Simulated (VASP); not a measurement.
Hf3TiO8, 12 atoms in the cell. It takes space group P-42m (No. 111, tetragonal). Conventional cell: a = 5.032 Å, b = 5.032 Å, c = 5.172 Å, α = 90.00°, β = 90.00°, γ = 90.00°. Within 2.7 Å of Ti (site symmetry -42m) lie 8 O at 2.05 to 2.37 Å. Hf (site symmetry -42m) has 8 O at 2.05 to 2.37 Å within 2.7 Å. Hf (site symmetry 222) has 8 O at 2.05 to 2.37 Å within 2.7 Å. O (site symmetry m) has 1 Ti at 2.05 Å and 3 Hf at 2.05 to 2.37 Å and 6 O at 2.57 to 2.59 Å within 2.7 Å. O (site symmetry m) has 3 Hf at 2.05 to 2.37 Å and 1 Ti at 2.37 Å and 6 O at 2.57 to 2.59 Å within 2.7 Å. 

```yaml
Program: VASP 6.6.1
Task: single point
Functional: r2SCAN
Potentials_or_basis: VASP PAW PBE potentials, release 64 (Ti_sv, Hf_pv, O)
Cutoff: 660 eV
k_mesh: 4 × 4 × 4
Occupations: gaussian, width 0.1 eV
Spin: no spin polarisation
Dipole_correction: no
Further_INCAR_settings: ALGO = Normal; EDIFF = 1e-06; NBANDS = 57
```

Potentials or basis: VASP PAW PBE potentials, release 64 (Ti_sv, Hf_pv, O).

The run is started by

```sh
$ cat potpaw_PBE.64/Ti_sv/POTCAR potpaw_PBE.64/Hf_pv/POTCAR potpaw_PBE.64/O/POTCAR > POTCAR
$ cp INCAR.step1 INCAR
$ mpirun -np 1 vasp_std > vasp.out
$ cp INCAR.step2 INCAR
$ mpirun -np 1 vasp_std > vasp.out
```

Hardware: 1 thread of Oxide Virtual Turin-like Processor, with other jobs on the host.

Question: How long does it take, and how much memory?

Answer: It took 17 min on 1 thread of Oxide Virtual Turin-like Processor, with other jobs on the host, peak memory 0.38 GiB. Counts: k points 18.
